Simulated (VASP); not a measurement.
Wanted: the native input for a VASP 6.6.1 run.

```
Task                   : single point
Functional             : PBE
Potentials or basis    : VASP PAW PBE potentials, release 64 (Pb_d, S)
Cutoff                 : 500 eV
k mesh                 : 6 × 6 × 6
Occupations            : fermi-dirac, width 0.02 eV
Spin                   : no spin polarisation
Dipole correction      : no
Further INCAR settings : ALGO = Normal; EDIFF = 1e-06; NBANDS = 20
```

The structure of PbS2 lies in POSCAR:

```
PbS2
1.0
    0.0000000000      3.3652050380      3.3652050380
    3.3652050380      0.0000000000      3.3652050380
    3.3652050380      3.3652050380      0.0000000000
Pb S
1 2
Direct
    0.0000000000      0.0000000000      0.0000000000
    0.2500000000      0.2500000000      0.2500000000
    0.7500000000      0.7500000000      0.7500000000
```

One way to write it, as run:

INCAR

```
ALGO = Normal ; EDIFF = 1E-6
ENCUT = 500 ; GGA = PE
GGA_COMPAT = F ; ISIF = 2
ISMEAR = -1 ; LASPH = T
LCHARG = T ; LELF = T
LREAL = F ; LVHAR = T
LWAVE = F ; NBANDS = 20
NELM = 120 ; PREC = Accurate
SIGMA = 0.02
```

KPOINTS

```
k-points
0
Gamma
  6 6 6
```

Potentials or basis: VASP PAW PBE potentials, release 64 (Pb_d, S).

The run is started by

```console
$ cat potpaw_PBE.64/Pb_d/POTCAR potpaw_PBE.64/S/POTCAR > POTCAR
$ mpirun -np 1 vasp_std > vasp.out
```

Results of the run:

```yaml
Pressure: 1.3 GPa
Band_gap_on_the_k_mesh: zero (bands 13 and 14 overlap by 1.29 eV)
```

Caveat: the structure was generated, so it needn't be the stable form of PbS2; spin-orbit coupling is left out, which moves the levels of the heavy elements.

It took 22 s on 1 thread of Intel Xeon 8481C, with other jobs on the host, peak memory 0.2 GiB.
